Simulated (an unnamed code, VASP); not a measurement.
# Two plane-wave programs on Sc

Contents of POSCAR:

```
Sc
1.0
    0.0000000000      2.2194137500      2.2705000000
    2.3215862500      0.0000000000      2.2705000000
    2.3215862500      2.2194137500      0.0000000000
Sc
1
Direct
    0.0000000000      0.0000000000      0.0000000000
```

INCAR.step1

```
ALGO     = Normal         # electronic algorithm
EDIFF    = 1E-4           # SCF threshold, eV
ENCUT    = 520            # plane-wave cutoff, eV
GGA      = PE             # functional
ISMEAR   = 0              # smearing method
LASPH    = T              # aspherical terms in the spheres
LCHARG   = F              # write CHGCAR
LREAL    = F              # projectors in reciprocal space
LWAVE    = T              # write WAVECAR
NBANDS   = 12             # bands
NELM     = 60             # most SCF steps
PREC     = Accurate       # precision mode
SIGMA    = 0.15           # smearing width, eV
```

INCAR.step2

```
ALGO     = Normal         # electronic algorithm
EDIFF    = 1E-6           # SCF threshold, eV
ENCUT    = 520            # plane-wave cutoff, eV
ISIF     = 2              # what is computed and relaxed
ISMEAR   = 0              # smearing method
ISTART   = 1            
LASPH    = T              # aspherical terms in the spheres
LCHARG   = T              # write CHGCAR
LELF     = T              # ELF
LMIXTAU  = T            
LREAL    = F              # projectors in reciprocal space
LVHAR    = T            
LWAVE    = F              # write WAVECAR
METAGGA  = R2SCAN         # meta-GGA
NBANDS   = 12             # bands
NELM     = 60             # most SCF steps
PREC     = Accurate       # precision mode
SIGMA    = 0.15           # smearing width, eV
```

Contents of KPOINTS:

```
k-points
0
Gamma
  18 18 18
```

Input for the unnamed code:

```yaml
crystal:
  lattice:
    - [0.0, 2.21941375, 2.2705]
    - [2.32158625, 0.0, 2.2705]
    - [2.32158625, 2.21941375, 0.0]
  atoms:
    - { symbol: Sc, position: [0.0, 0.0, 0.0] }
basis:
  ecutwfc: 500
kpoints:
  mp_grid: { grid: [18, 18, 18] }
hamiltonian:
  xc: r2scan
scf:
  occupations: { method: gaussian, width: 0.15 }
output:
  forces: true
  stress: true
  eigenvalues: true
```

Change from the starting cell: strain +0.0225 x Voigt [1, -1, 0, 0, 0, 0], atoms carried along.

Alike in both runs: task single point; functional r2SCAN; k mesh 18 × 18 × 18; occupations gaussian, width 0.15 eV; no spin polarisation.

|  | VASP | unnamed code |
| --- | --- | --- |
| version | VASP 6.6.1 | unnamed code |
| potentials or method | VASP PAW PBE potentials, release 64 (Sc_sv) | scalar-relativistic, plane waves, PAW |
| plane-wave cutoff (eV) | 520 | 500 |
| valence electrons in the cell | 11 | 11 |

VASP gave:

| Quantity | Value |
| --- | --- |
| gap on the k mesh at the Fermi level (eV) | none |
| pressure (GPa) | 4.3 |
| traceless stress, the component that is largest in VASP (GPa) | -0.32 |

Task: Which values does the unnamed code return?

Result: gap on the k mesh at the Fermi level (eV): none; pressure (GPa): 4.1; traceless stress, the component that is largest in VASP (GPa): -0.32.

VASP's potentials were made for PBE, not for r2SCAN. A gap of «none» marks a metal or a gap that the smearing closes.

Run times:

|  | unnamed code | VASP |
| --- | --- | --- |
| wall time | 27 s | not given |
| run on | 1 thread | 1 core |
| processor | Arm Neoverse V1 | Intel Xeon 8259CL |
| launch command | `dft run input.yaml --threads 1 --pin off --max-ram 2560MiB --backend cpu --events-out ev --progress --plain --runs-dir out` | `mpirun -np 1 vasp_std > vasp.out` |

Each time is that of a single run on a shared host, so it is rough. A run may also have computed things that aren't shown. The unnamed code was a development build.
